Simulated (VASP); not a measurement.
Crystal: PbF2.

```
CELL_PARAMETERS angstrom
0.00000 2.94581 2.94581
2.94581 0.00000 2.94581
2.94581 2.94581 0.00000
ATOMIC_POSITIONS crystal
Pb 0.00000 0.00000 0.00000
F 0.25000 0.25000 0.25000
F 0.75000 0.75000 0.75000
```

Base run:

```yaml
Program: VASP 6.6.1
Functional: PBE
Potentials_or_basis: VASP PAW PBE potentials, release 64 (Pb_d, F)
Cutoff: 520 eV
k_mesh: 8 × 8 × 8
Occupations: gaussian, width 0.01 eV
Spin: non-collinear spin, zero start, spin-orbit coupling
Starting_moments: "[[0.0, 0.0, 0.0], [0.0, 0.0, 0.0], [0.0, 0.0, 0.0]] μB"
```

Its results: pressure 3.9 GPa; net moment 0.00 μB per cell.

The run is repeated on the same cell with these changes: functional from PBE to HSE06; k mesh from 8 × 8 × 8 to 4 × 4 × 4. What comes out?

Pressure 2.1 GPa; net moment 0.00 μB per cell.

Several settings changed at once.

Caveats: some runs use coarse meshes; the cell stands under pressure (at least some runs); the PAW data sets were made with another functional, which shifts forces and pressure a little (at least some runs).

Of two timed runs behind this (inputs of 3 atoms), the shorter needed 1.7 min of wall time and the longer 32 min, on 1 to 2 MPI ranks of AMD EPYC 7R13 (Zen 3) or Intel Xeon Platinum 8259CL (Skylake/Cascade Lake). The hosts were shared with other jobs.
